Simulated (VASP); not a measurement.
# NaF (Fm-3m) in VASP: single point with PBEsol

Aim: the single point of NaF with PBEsol.

Everything below comes from runs of VASP 6.6.1. Logs are shortened: lines on timing, memory, paths and dates and some standing lists are left out, and cuts for length are marked.

**1. The cell of the first run**

Symmetry: Fm-3m, No. 225, cubic system. The conventional cell has a = 4.629 Å, b = 4.629 Å, c = 4.629 Å, α = 90.00°, β = 90.00°, γ = 90.00°. Na (site symmetry m-3m) has 6 F at 2.31 Å within 3.1 Å. Within 3.1 Å of F (site symmetry m-3m) lie 6 Na at 2.31 Å.

**2. Single point, PBEsol**

Contents of INCAR:

```
SYSTEM = NaF
PREC     = Accurate       ! precision mode
ENCUT    = 600            ! plane-wave cutoff, eV
EDIFF    = 1E-6           ! SCF threshold, eV
ISMEAR   = 0              ! smearing method
SIGMA    = 0.02           ! smearing width, eV
LREAL    = .FALSE.        ! projectors in reciprocal space
LASPH    = .TRUE.         ! aspherical terms in the spheres
NELM     = 120            ! most SCF steps
ALGO     = Normal         ! electronic algorithm
ISIF     = 2              ! what is computed and relaxed
LWAVE    = .FALSE.        ! write WAVECAR
LCHARG   = .FALSE.        ! write CHGCAR
GGA      = PS             ! functional
NBANDS   = 14             ! bands
GGA_COMPAT= .FALSE.
```

Contents of KPOINTS:

```
Automatic mesh
0
G
  8 8 8
  0 0 0
```

Contents of POSCAR:

```
NaF
1.0
    0.0000000000      2.3144065502      2.3144065502
    2.3144065502      0.0000000000      2.3144065502
    2.3144065502      2.3144065502      0.0000000000
Na F
1 1
Direct
    0.0000000000      0.0000000000      0.0000000000
    0.5000000000      0.5000000000      0.5000000000
```

Potentials or basis: VASP PAW PBE potentials, release 64 (Na_pv, F).

Started as:

```sh
> cat potpaw_PBE.64/Na_pv/POTCAR potpaw_PBE.64/F/POTCAR > POTCAR
> mpirun -np 1 vasp_std > vasp.out
```

OUTCAR:

```text
SYSTEM = NaF
   PREC = Accurate
   ENCUT = 600
   EDIFF = 1E-6
   ISMEAR = 0
   LREAL = .FALSE.
   LASPH = .TRUE.
   NELM = 120
   ISIF = 2
   GGA = PS

 ion  position               nearest neighbor table
   1  0.000  0.000  0.000-   2 2.31   2 2.31   2 2.31   2 2.31   2 2.31   2 2.31
   2  0.500  0.500  0.500-   1 2.31   1 2.31   1 2.31   1 2.31   1 2.31   1 2.31

  LATTYP: Found a face centered cubic cell.
 ALAT       =     4.6288131004

  Lattice vectors:

 A1 = (   0.0000000000,   2.3144065502,   2.3144065502)
 A2 = (   2.3144065502,   0.0000000000,   2.3144065502)
 A3 = (   2.3144065502,   2.3144065502,   0.0000000000)

Analysis of symmetry for initial positions (statically):
=====================================================================
 Subroutine PRICEL returns:
 Original cell was already a primitive cell.

 Routine SETGRP: Setting up the symmetry group for a
 face centered cubic supercell.

 Subroutine GETGRP returns: Found 48 space group operations
 (whereof 48 operations were pure point group operations)
 out of a pool of 48 trial point group operations.

The static configuration has the point symmetry O_h .

Analysis of symmetry for dynamics (positions and initial velocities):
=====================================================================
 Subroutine PRICEL returns:
 Original cell was already a primitive cell.

 Routine SETGRP: Setting up the symmetry group for a
 face centered cubic supercell.

 Subroutine GETGRP returns: Found 48 space group operations
 (whereof 48 operations were pure point group operations)
 out of a pool of 48 trial point group operations.

The dynamic configuration has the point symmetry O_h .

 Subroutine INISYM returns: Found 48 space group operations
 (whereof 48 operations are pure point group operations),
 and found     1 'primitive' translations

----------------------------------------------------------------------------------------

                                     Primitive cell

  volume of cell :      24.7941

  direct lattice vectors                    reciprocal lattice vectors
     0.000000000  2.314406550  2.314406550    -0.216038103  0.216038103  0.216038103
     2.314406550  0.000000000  2.314406550     0.216038103 -0.216038103  0.216038103
     2.314406550  2.314406550  0.000000000     0.216038103  0.216038103 -0.216038103

  length of vectors
     3.273065132  3.273065132  3.273065132     0.374188970  0.374188970  0.374188970

  position of ions in fractional coordinates (direct lattice)
     0.000000000  0.000000000  0.000000000
     0.500000000  0.500000000  0.500000000

[... 83 lines left out ...]
   ISYM   =      2    0-nonsym 1-usesym 2-fastsym
   POTIM  = 0.5000    time-step for ionic-motion
   TEBEG  =    0.0;   TEEND  =   0.0 temperature during run
   PSTRESS=    0.0 pullay stress
   NELECT =      14.0000    total number of electrons
   NUPDOWN=      -1.0000    fix difference up-down
   EMIN   =  10.00;   EMAX   =-10.00  energy-range for DOS
   EFERMI =   0.00;   METHOD = LEGACY
   ISMEAR =     0;   SIGMA  =   0.02  broadening in eV -4-tet -1-fermi 0-gaus
   EFERMI_NEDOS =   21; number of points for ismear=-14 and -15
   IALGO  =     38    algorithm
   IMIX   =      4    mixing-type and parameters
     AMIX     =   0.40;   BMIX     =  1.00
     AMIX_MAG =   1.60;   BMIX_MAG =  1.00
  volume/ion in A,a.u.               =      12.40        83.66
  Fermi-wavevector in a.u.,A,eV,Ry     =   1.353114  2.557016 24.911161  1.830919
  Thomas-Fermi vector in A             =   2.480397
   LORBIT       =      0    0 simple, 1 ext, 2 COOP (PROOUT), +10 PAW based schemes
   GGA     = PS    functional components
   LHFCALC =     F    Hartree Fock is set to
   AEXX    =    0.0000 exact exchange contribution
   IVDW    =     0    specifies the selected vdW correction
   LEPSILON=     F    determine dielectric tensor
   LRPA    =     F    only Hartree local field effects (RPA)
 non-spin polarized calculation
 Gauss-broadening in eV      SIGMA  =   0.02
  energy-cutoff  :      600.00
  volume of cell :       24.79
 maximum number of plane-waves:       869
 NGX is ok and might be reduce to    28

 number of electron      14.0000006 magnetization

 Free energy of the ion-electron system (eV)
  ---------------------------------------------------
  ext. energy  EPLUGINS =         0.00000000
  ---------------------------------------------------
  free energy    TOTEN  =        -8.77054389 eV

  energy without entropy =       -8.77054389  energy(sigma->0) =       -8.77054389

 E-fermi :  -2.0425     XC(G=0):  -9.3508

 val. band max:       -2.1644774107   @ k =   0.0000   0.0000   0.0000
 cond. band min:       4.0150463172   @ k =   0.0000   0.0000   0.0000
 fundamental gap:      6.1795237280
 Fermi energy:        -2.0425470858

 k-point     1 :       0.0000    0.0000    0.0000
  band No.  band energies     occupation
      1     -21.2277      2.00000
      2     -20.9222      2.00000
      3     -20.9222      2.00000
      4     -20.9222      2.00000
      5      -2.1645      2.00000
      6      -2.1645      2.00000
      7      -2.1645      2.00000
      8       4.0150      0.00000
      9      16.7040      0.00000
     10      16.7040      0.00000
     11      16.7040      0.00000
     12      19.3943      0.00000
     13      21.7856      0.00000
     14      21.7856      0.00000
[... 377 lines left out ...]
      1     -21.6674      2.00000
      2     -20.9790      2.00000
      3     -20.9545      2.00000
      4     -20.3113      2.00000
      5      -3.5028      2.00000
      6      -2.7549      2.00000
      7      -2.5077      2.00000
      8       9.4710      0.00000
      9      10.4311      0.00000
     10      14.8865      0.00000
     11      16.7258      0.00000
     12      19.9147      0.00000
     13      20.9813      0.00000
     14      25.7935      0.00000

 [... further k-points ...]
[... 5 lines left out ...]
  --------------------------------------------------------------------------------------
  -------------------------------------------------------------------------------------
  Total       -0.0235879     -0.0235879     -0.0235879      0.0000000     -0.0000000      0.0000000
  in kB       -1.5242337     -1.5242337     -1.5242337      0.0000000     -0.0000000      0.0000000
  external PRESSURE =      -1.5242337 kB  Pullay stress =       0.0000000 kB

 VOLUME and BASIS-vectors are now :
 -----------------------------------------------------------------------------
  energy-cutoff  :      600.00
  volume of cell :       24.79
      direct lattice vectors                 reciprocal lattice vectors
     0.000000000  2.314406550  2.314406550    -0.216038103  0.216038103  0.216038103
     2.314406550  0.000000000  2.314406550     0.216038103 -0.216038103  0.216038103
     2.314406550  2.314406550  0.000000000     0.216038103  0.216038103 -0.216038103

 POSITION                                       TOTAL-FORCE (eV/Angst)
 -----------------------------------------------------------------------------------
      0.00000      0.00000      0.00000         0.000000      0.000000      0.000000
      2.31441      2.31441      2.31441        -0.000000      0.000000     -0.000000
 -----------------------------------------------------------------------------------
    total drift:                                0.000000      0.000000      0.000000

  FREE ENERGIE OF THE ION-ELECTRON SYSTEM (eV)
  ---------------------------------------------------
  free  energy   TOTEN  =        -8.7705438850 eV

  energy  without entropy=       -8.7705438850  energy(sigma->0) =       -8.77054389
```

OSZICAR:

```text
N       E                     dE             d eps       ncg     rms          rms(c)
DAV:   1     0.120428503697E+03    0.12043E+03   -0.83276E+03   818   0.135E+03
DAV:   2    -0.272132489596E+01   -0.12315E+03   -0.11468E+03   884   0.364E+02
DAV:   3    -0.947616833414E+01   -0.67548E+01   -0.67355E+01  1004   0.768E+01
DAV:   4    -0.953849814111E+01   -0.62330E-01   -0.62324E-01   884   0.766E+00
DAV:   5    -0.953911860029E+01   -0.62046E-03   -0.62045E-03  1016   0.762E-01    0.490E+00
DAV:   6    -0.878641144254E+01    0.75271E+00   -0.25884E+00   976   0.145E+01    0.181E+00
DAV:   7    -0.877147692192E+01    0.14935E-01   -0.30085E-02   836   0.212E+00    0.103E+00
DAV:   8    -0.877018995161E+01    0.12870E-02   -0.26259E-02   902   0.346E+00    0.156E-01
DAV:   9    -0.877069683089E+01   -0.50688E-03   -0.45757E-03   974   0.658E-01    0.127E-01
DAV:  10    -0.877054083929E+01    0.15599E-03   -0.11161E-03   920   0.392E-01    0.136E-02
DAV:  11    -0.877054362400E+01   -0.27847E-05   -0.46218E-05   962   0.142E-01    0.741E-03
DAV:  12    -0.877054388505E+01   -0.26105E-06   -0.63833E-06   938   0.321E-02
   1 F= -.87705439E+01 E0= -.87705439E+01  d E =-.477151E-20
```

stdout:

```text
POSCAR found type information on POSCAR NaF
 POSCAR found :  2 types and       2 ions
 scaLAPACK will be used
 -----------------------------------------------------------------------------
|                                                                             |
|                                                                             |
|     You enforced a specific xc type in the INCAR file but a different       |
|     I HOPE YOU KNOW WHAT YOU ARE DOING!                                     |
|                                                                             |
 -----------------------------------------------------------------------------

 LDA part: xc-table for (Slater+PW92), standard interpolation
 POSCAR, INCAR and KPOINTS ok, starting setup
 FFT: planning ... GRIDC
 FFT: planning ... GRID_SOFT
 FFT: planning ... GRID
 WAVECAR not read
 entering main loop
```

Run time: 16 s. Hardware: 1 thread of Intel Xeon 8481C, shared host; peak memory 0.15 GiB.

Results:

| Item | Value |
| --- | --- |
| Free energy | -8.7705 eV |
| Pressure | -0.2 GPa |
| Band gap on the k mesh | 6.18 eV |

Caveat: the PAW data sets were made with another functional, which shifts forces and pressure a little.
